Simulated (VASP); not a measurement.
# TaN (Fmmm) in VASP: single point with PBEsol

Aim: the single point of TaN with PBEsol.

Program: VASP 6.6.1. These are calculated values, not measurements. Logs are shortened: lines on timing, memory, paths and dates and some standing lists are left out, and cuts for length are marked.

## (1) The cell of the first run

It takes space group Fmmm (No. 69, orthorhombic). The conventional cell has a = 4.249 Å, b = 4.358 Å, c = 4.467 Å, α = 90.00°, β = 90.00°, γ = 90.00°. Within 2.8 Å of Ta (site symmetry mmm) lie 6 N at 2.12 to 2.23 Å. N (site symmetry mmm) has 6 Ta at 2.12 to 2.23 Å within 2.8 Å.

## (2) Single point, PBEsol (strain +0.0250 x Voigt [1, -1, 0, 0, 0, 0])

Input file INCAR:

```
  PREC = Accurate
  ENCUT = 520
  EDIFF = 1E-6
  ISMEAR = 0
  SIGMA = 0.15
  LREAL = False
  LASPH = True
  NELM = 100
  ALGO = Normal
  ISIF = 2
  LWAVE = False
  LCHARG = False
  GGA = PS
  NBANDS = 15
```

Input file KPOINTS:

```
regular mesh
0
Gamma
  18 18 18
```

Input file POSCAR:

```
TaN
1.0
    0.0000000000      2.1245250000      2.1790000000
    2.2334750000      0.0000000000      2.1790000000
    2.2334750000      2.1245250000      0.0000000000
Ta N
1 1
Direct
    0.5000000000      0.5000000000      0.5000000000
    0.0000000000      0.0000000000      0.0000000000
```

Potentials or basis: VASP PAW PBE potentials, release 64 (Ta_pv, N).

Started as:

```bash
> cat potpaw_PBE.64/Ta_pv/POTCAR potpaw_PBE.64/N/POTCAR > POTCAR
> mpirun -np 1 vasp_std > vasp.out
```

OUTCAR:

```text
PREC = Accurate
   ENCUT = 520
   EDIFF = 1E-6
   ISMEAR = 0
   LREAL = False
   LASPH = True
   NELM = 100
   ISIF = 2
   GGA = PS

 ion  position               nearest neighbor table
   1  0.500  0.500  0.500-   2 2.12   2 2.12   2 2.18   2 2.18   2 2.23   2 2.23
   2  0.000  0.000  0.000-   1 2.12   1 2.12   1 2.18   1 2.18   1 2.23   1 2.23

  LATTYP: Found a face centered orthorhombic cell.
 ALAT       =     4.2490500000
 B/A-ratio  =     1.0256410256
 C/A-ratio  =     1.0512820513

  Lattice vectors:

 A1 = (  -2.2334750000,   0.0000000000,  -2.1790000000)
 A2 = (  -2.2334750000,   2.1245250000,   0.0000000000)
 A3 = (   0.0000000000,   2.1245250000,  -2.1790000000)

Analysis of symmetry for initial positions (statically):
=====================================================================
 Subroutine PRICEL returns:
 Original cell was already a primitive cell.

 Routine SETGRP: Setting up the symmetry group for a
 face centered orthorhombic supercell.

 Subroutine GETGRP returns: Found  8 space group operations
 (whereof  8 operations were pure point group operations)
 out of a pool of  8 trial point group operations.

The static configuration has the point symmetry D_2h.

Analysis of symmetry for dynamics (positions and initial velocities):
=====================================================================
 Subroutine PRICEL returns:
 Original cell was already a primitive cell.

 Routine SETGRP: Setting up the symmetry group for a
 face centered orthorhombic supercell.

 Subroutine GETGRP returns: Found  8 space group operations
 (whereof  8 operations were pure point group operations)
 out of a pool of  8 trial point group operations.

The dynamic configuration has the point symmetry D_2h.

 Subroutine INISYM returns: Found  8 space group operations
 (whereof  8 operations are pure point group operations),
 and found     1 'primitive' translations

----------------------------------------------------------------------------------------

                                     Primitive cell

  volume of cell :      20.6790

  direct lattice vectors                    reciprocal lattice vectors
     0.000000000  2.124525000  2.179000000    -0.223866397  0.235346725  0.229463056
     2.233475000  0.000000000  2.179000000     0.223866397 -0.235346725  0.229463056
     2.233475000  2.124525000  0.000000000     0.223866397  0.235346725 -0.229463056

  length of vectors
     3.043295496  3.120328761  3.082534193     0.397690255  0.397690255  0.397690255

  position of ions in fractional coordinates (direct lattice)
     0.500000000  0.500000000  0.500000000
     0.000000000  0.000000000  0.000000000

  ion indices of the primitive-cell ions
   primitive index   ion index
                 1           1
                 2           2

----------------------------------------------------------------------------------------

 KPOINTS: regular mesh

Automatic generation of k-mesh.
 Grid dimensions read from file:
 generate k-points for:   18   18   18

 Generating k-lattice:

  Cartesian coordinates                     Fractional coordinates (reciprocal lattice)
    -0.012437022  0.013074818  0.012747948     0.055555556  0.000000000  0.000000000
     0.012437022 -0.013074818  0.012747948    -0.000000000  0.055555556 -0.000000000
     0.012437022  0.013074818 -0.012747948     0.000000000  0.000000000  0.055555556

  Length of vectors
     0.022093903  0.022093903  0.022093903

  Shift w.r.t. Gamma in fractional coordinates (k-lattice)
     0.000000000  0.000000000  0.000000000

 Subroutine IBZKPT returns following result:
 ===========================================

 Found    865 irreducible k-points:

 Following reciprocal coordinates:
            Coordinates               Weight
  0.000000  0.000000  0.000000      1.000000
  0.055556 -0.000000  0.000000      8.000000
  0.111111 -0.000000  0.000000      8.000000
  0.166667 -0.000000  0.000000      8.000000
  0.222222  0.000000  0.000000      8.000000
  0.277778  0.000000  0.000000      8.000000
[... 16 lines left out ...]
 -0.277778  0.055556 -0.000000      8.000000
 -0.222222  0.055556 -0.000000      8.000000
 [... further k-points ...]
   k-points           NKPTS =    865   k-points in BZ     NKDIM =    865   number of bands    NBANDS=     15
   number of dos      NEDOS =    301   number of ions     NIONS =      2
   total plane-waves  NPLWV =  13824
   dimension x,y,z NGX =    24 NGY =   24 NGZ =   24
   dimension x,y,z NGXF=    48 NGYF=   48 NGZF=   48
   ions per type =               1   1
   NGX,Y,Z   is equivalent  to a cutoff of  13.11, 12.79, 12.94 a.u.
   NGXF,Y,Z  is equivalent  to a cutoff of  26.22, 25.57, 25.89 a.u.
 SYSTEM =  unknown system
   PREC   = accura    normal or accurate (medium, high low for compatibility)
   ISTART =      0    job   : 0-new  1-cont  2-samecut
   ICHARG =      2    charge: 1-file 2-atom 10-const
   ISPIN  =      1    spin polarized calculation?
   LNONCOLLINEAR =      F non collinear calculations
   LSORBIT =      F    spin-orbit coupling
   LASPH  =      T    aspherical Exc in radial PAW
   ENCUT  =  520.0 eV  38.22 Ry    6.18 a.u.   5.66  5.80  5.73*2*pi/ulx,y,z
   NELM   =    100;   NELMIN=  2; NELMDL= -5     # of ELM steps
   EDIFF  = 0.1E-05   stopping-criterion for ELM
   LREAL  =      F    real-space projection
   EDIFFG = 0.1E-04   stopping-criterion for IOM
   NSW    =      0    number of steps for IOM
   IBRION =     -1    ionic relax: 0-MD 1-quasi-New 2-CG
   NFREE  =      0    steps in history (QN), initial steepest desc. (CG)
   ISIF   =      2    stress and relaxation
   ISYM   =      2    0-nonsym 1-usesym 2-fastsym
   POTIM  = 0.5000    time-step for ionic-motion
   TEBEG  =    0.0;   TEEND  =   0.0 temperature during run
   PSTRESS=    0.0 pullay stress
   NELECT =      16.0000    total number of electrons
   NUPDOWN=      -1.0000    fix difference up-down
   EMIN   =  10.00;   EMAX   =-10.00  energy-range for DOS
   EFERMI =   0.00;   METHOD = LEGACY
   ISMEAR =     0;   SIGMA  =   0.15  broadening in eV -4-tet -1-fermi 0-gaus
   EFERMI_NEDOS =   21; number of points for ismear=-14 and -15
   IALGO  =     38    algorithm
   IMIX   =      4    mixing-type and parameters
     AMIX     =   0.40;   BMIX     =  1.00
     AMIX_MAG =   1.60;   BMIX_MAG =  1.00
  volume/ion in A,a.u.               =      10.34        69.77
  Fermi-wavevector in a.u.,A,eV,Ry     =   1.502928  2.840122 30.732728  2.258792
  Thomas-Fermi vector in A             =   2.614105
   LORBIT       =      0    0 simple, 1 ext, 2 COOP (PROOUT), +10 PAW based schemes
   GGA     = PS    functional components
   LHFCALC =     F    Hartree Fock is set to
   AEXX    =    0.0000 exact exchange contribution
   IVDW    =     0    specifies the selected vdW correction
   LEPSILON=     F    determine dielectric tensor
   LRPA    =     F    only Hartree local field effects (RPA)
 non-spin polarized calculation
 Gauss-broadening in eV      SIGMA  =   0.15
  energy-cutoff  :      520.00
  volume of cell :       20.68
 maximum number of plane-waves:       570
   NGX = 11   NGY = 11   NGZ = 11

 number of electron      16.0000001 magnetization

 Free energy of the ion-electron system (eV)
  ---------------------------------------------------
  ext. energy  EPLUGINS =         0.00000000
  ---------------------------------------------------
  free energy    TOTEN  =       -23.15661439 eV

  energy without entropy =      -23.14746886  energy(sigma->0) =      -23.15204163

 E-fermi :   9.6908     XC(G=0): -13.7398

 val. band max:        9.6891993684   @ k =  -0.2778   0.1111  -0.0000
 cond. band min:       9.6925675560   @ k =   0.5000   0.1111   0.1667
 fundamental gap:      0.0033681875
 Fermi energy:         9.6908296245

 k-point     1 :       0.0000    0.0000    0.0000
  band No.  band energies     occupation
      1     -25.9580      2.00000
      2     -25.9430      2.00000
      3     -25.9387      2.00000
      4      -9.3535      2.00000
      5       5.7017      2.00000
      6       5.8075      2.00000
      7       5.9524      2.00000
      8       7.1839      2.00000
      9       7.5048      2.00000
     10       7.8126      2.00000
     11       9.2288      1.99999
     12       9.8759      0.08098
     13      11.8805      0.00000
     14      19.1036      0.00000
     15      22.1401      0.00000

 k-point     2 :       0.0556   -0.0000    0.0000
  band No.  band energies     occupation
      1     -25.9800      2.00000
      2     -25.9544      2.00000
      3     -25.9425      2.00000
      4      -9.2724      2.00000
      5       5.3288      2.00000
      6       5.4674      2.00000
      7       5.6314      2.00000
      8       7.3847      2.00000
      9       7.6636      2.00000
     10       7.9343      2.00000
     11       9.5554      1.79837
     12      10.2132      0.00000
     13      12.1169      0.00000
     14      19.3478      0.00000
     15      22.1400      0.00000

 k-point     3 :       0.1111   -0.0000    0.0000
  band No.  band energies     occupation
      1     -26.0683      2.00000
      2     -25.9669      2.00000
      3     -25.9480      2.00000
      4      -9.0364      2.00000
      5       4.4531      2.00000
      6       4.8118      2.00000
      7       4.9813      2.00000
      8       7.7636      2.00000
      9       7.9819      2.00000
     10       8.1844      2.00000
     11      10.3661      0.00000
     12      11.0518      0.00000
     13      12.7445      0.00000
     14      20.0371      0.00000
     15      22.1395      0.00000

 k-point     4 :       0.1667   -0.0000    0.0000
  band No.  band energies     occupation
      1     -26.2032      2.00000
      2     -25.9835      2.00000
      3     -25.9561      2.00000
      4      -8.6662      2.00000
      5       3.4235      2.00000
      6       4.1127      2.00000
      7       4.2608      2.00000
      8       8.2295      2.00000
      9       8.3724      2.00000
     10       8.5257      2.00000
     11      11.4062      0.00000
     12      12.1346      0.00000
     13      13.5935      0.00000
     14      21.0292      0.00000
     15      22.1386      0.00000
[... 307 lines left out ...]
 k-point    22 :      -0.3333    0.0556   -0.0000
  band No.  band energies     occupation
      1     -26.7198      2.00000
      2     -26.0664      2.00000
      3     -25.9973      2.00000
      4      -6.9264      2.00000
      5       0.2343      2.00000
      6       2.2603      2.00000
      7       2.5331      2.00000
      8       9.7626      0.49838
      9      10.2954      0.00000
     10      11.2303      0.00000
     11      14.5474      0.00000
     12      15.1970      0.00000
     13      16.8251      0.00000
     14      21.7951      0.00000
     15      22.2421      0.00000

 k-point    23 :      -0.2778    0.0556   -0.0000
  band No.  band energies     occupation
      1     -26.5805      2.00000
      2     -26.0490      2.00000
      3     -25.9855      2.00000
      4      -7.4485      2.00000
      5       1.0323      2.00000
      6       2.6277      2.00000
      7       2.9823      2.00000
      8       9.1723      2.00000
      9       9.5555      1.79806
     10      10.5610      0.00000
     11      13.7483      0.00000
     12      14.4359      0.00000
     13      16.1496      0.00000
     14      22.0629      0.00000
     15      22.4099      0.00000

 k-point    24 :      -0.2222    0.0556   -0.0000
  band No.  band energies     occupation
      1     -26.4218      2.00000
      2     -26.0283      2.00000
      3     -25.9731      2.00000
      4      -7.9784      2.00000
      5       1.9396      2.00000
      6       3.1168      2.00000
      7       3.5333      2.00000
      8       8.7225      2.00000
      9       8.8772      2.00000
     10       9.8542      0.12350
     11      12.6397      0.00000
     12      13.5205      0.00000
     13      15.3220      0.00000
     14      22.1152      0.00000
     15      22.3715      0.00000

 [... further k-points ...]
[... 5 lines left out ...]
  --------------------------------------------------------------------------------------
  -------------------------------------------------------------------------------------
  Total       -1.0742427      3.2618394      0.7073869      0.0000000      0.0000000      0.0000000
  in kB      -83.2305593    252.7219612     54.8071731      0.0000000      0.0000000      0.0000000
  external PRESSURE =      74.7661917 kB  Pullay stress =       0.0000000 kB

 VOLUME and BASIS-vectors are now :
 -----------------------------------------------------------------------------
  energy-cutoff  :      520.00
  volume of cell :       20.68
      direct lattice vectors                 reciprocal lattice vectors
     0.000000000  2.124525000  2.179000000    -0.223866397  0.235346725  0.229463056
     2.233475000  0.000000000  2.179000000     0.223866397 -0.235346725  0.229463056
     2.233475000  2.124525000  0.000000000     0.223866397  0.235346725 -0.229463056

 POSITION                                       TOTAL-FORCE (eV/Angst)
 -----------------------------------------------------------------------------------
      2.23347      2.12453      2.17900         0.000000     -0.000000      0.000000
      0.00000      0.00000      0.00000        -0.000000      0.000000      0.000000
 -----------------------------------------------------------------------------------
    total drift:                                0.000000     -0.000000     -0.000000

  FREE ENERGIE OF THE ION-ELECTRON SYSTEM (eV)
  ---------------------------------------------------
  free  energy   TOTEN  =       -23.1566143942 eV

  energy  without entropy=      -23.1474688576  energy(sigma->0) =      -23.15204163
```

Wall time 2.6 min (1 thread of Intel Xeon Platinum 8488C (Sapphire Rapids), shared host); peak memory 0.37 GiB.

What came out:

* Free energy: -23.1566 eV
* Pressure: 7.5 GPa
* Band gap on the k mesh: zero (bands 8 and 9 overlap by 4.00 eV)

Caveat: the cell differs from its parent crystal (strain +0.0250 x Voigt [1, -1, 0, 0, 0, 0]); the stress differs along the axes, from -8 to 25 GPa; the PAW data sets were made with another functional, which shifts forces and pressure a little; spin-orbit coupling is left out, which moves the levels of the heavy elements.
